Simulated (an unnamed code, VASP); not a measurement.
**Two plane-wave programs on ZnS**

```xyz
2
Lattice="0.0000 2.7046 2.7046 2.7046 0.0000 2.7046 2.7046 2.7046 0.0000" Properties=species:S:1:pos:R:3 pbc="T T T"
Zn   -0.3182   -0.3182    0.0000
S     4.0570    4.0570    4.0570
```

Alike in both runs: task single point; functional r2SCAN; k mesh 8 × 8 × 8; occupations gaussian, width 0.05 eV; no spin polarisation.

```csv
,VASP,unnamed code
version,VASP 6.6.1,unnamed code
potentials or method,"VASP PAW PBE potentials, release 64 (Zn, S)","scalar-relativistic, plane waves, PAW"
plane-wave cutoff (eV),520,500
valence electrons in the cell,18,18
```

```tsv
	VASP	unnamed code	unnamed code less VASP
gap on the k mesh at the Fermi level (eV)	2.55	2.54	-0.011
least direct gap on the mesh (eV)	2.55	2.54	-0.011
pressure (GPa)	6.8	6.6	-0.20
traceless stress, the component that is largest in VASP (GPa)	10.13	9.95	-0.178
rms of the force components (eV/Å)	2.526	2.486	-0.0400
```

VASP's potentials were made for PBE, not for r2SCAN. Atom by atom the forces differ by 0.041 eV/Å (rms over components).

Run times:

- unnamed code: 20 s of wall time on 1 thread of an Arm Neoverse V1, started by `dft run input.yaml --threads 1 --pin off --max-ram 2560MiB --backend cpu --events-out ev --progress --plain --runs-dir out`.

Each run was timed once on a host shared with other jobs, which can slow it. A time includes anything else that the run computed. The unnamed code was a development build. These times show the scale of the cost.
